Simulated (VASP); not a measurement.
Wanted: the native input for a VASP 6.6.1 run.

- Task: single point
- Functional: PBE
- Potentials or basis: VASP PAW PBE potentials, release 64 (Si, O)
- Cutoff: 520 eV
- k mesh: 1 × 1 × 1
- Occupations: fermi-dirac, width 0.1241 eV
- Spin: no spin polarisation
- Dipole correction: no
- Further INCAR settings: LREAL = Auto; ALGO = Normal; EDIFF = 1e-06; NBANDS = 72; ISYM = 0

The structure of SiO2 lies in POSCAR:

```
SiO2
1.0
    6.6801160000      0.0097880000     -0.1947280000
    0.0097880000      6.8389880000     -0.1197180000
   -0.1947280000     -0.1197180000      6.8867160000
Si O
7 14
Direct
    0.6216653860      0.2904493506      0.5927386395
    0.9661075423      0.9084665796      0.5653142937
    0.3240594799     -0.0454541639      0.5186054968
    0.8046146933      0.1601627144      0.9157140166
    0.7597915000      0.5767820455      0.3328432408
    0.5242833266      0.1060260509      0.2404698946
    0.0918635233      0.2712372644      0.2843394998
    0.7979219600      0.3330582548      0.7662546002
    0.9635081818      0.2387908224      0.0796069681
    0.9171402803      0.9652139298      0.8053129204
    0.0853821406      0.0602206095      0.4165350777
    0.1950441372      0.8095208316      0.6106879926
    0.7069079681      0.6108482371      0.1100417534
    0.3064842938      0.2231470185      0.2033081934
    0.6302535045      0.0881036956      1.0339133489
    0.9557739560      0.4449521095      0.4009443293
    0.4039175889      0.1477095710      0.6363498304
    0.4431122284      0.9029443371      0.3309750320
    0.7935275572      0.7754406168      0.4668313945
    0.5893862653      0.5126565642      0.4986468481
    0.7070900354      0.1922610133      0.3889954708
```

These files were run (other wordings do the same):

INCAR

```
SYSTEM = SiO2
ALGO = Normal ; EDIFF = 1E-6
ENCUT = 520 ; GGA = PE
ISIF = 2 ; ISMEAR = -1
ISYM = 0 ; LASPH = .True.
LCHARG = .False. ; LREAL = Auto
LWAVE = .False. ; NBANDS = 72
NELM = 80 ; PREC = Accurate
SIGMA = 0.1241
```

KPOINTS

```
k-points
0
Gamma
  1 1 1
  0 0 0
```

Potentials or basis: VASP PAW PBE potentials, release 64 (Si, O).

Command:

```console
$ cat potpaw_PBE.64/Si/POTCAR potpaw_PBE.64/O/POTCAR > POTCAR
$ mpirun -np 1 vasp_gam > vasp.out
```

It gave:

```yaml
Pressure: 4.6 GPa
Largest_force: 5.205 eV/Å
Band_gap_on_the_k_mesh: 1.87 eV
```

Caveat: the k points lie up to 0.94 Å⁻¹ apart.

It took 21 s on 1 thread of Intel(R) Xeon(R) 6975P-C (Granite Rapids) (shared host), peak memory 0.32 GiB.
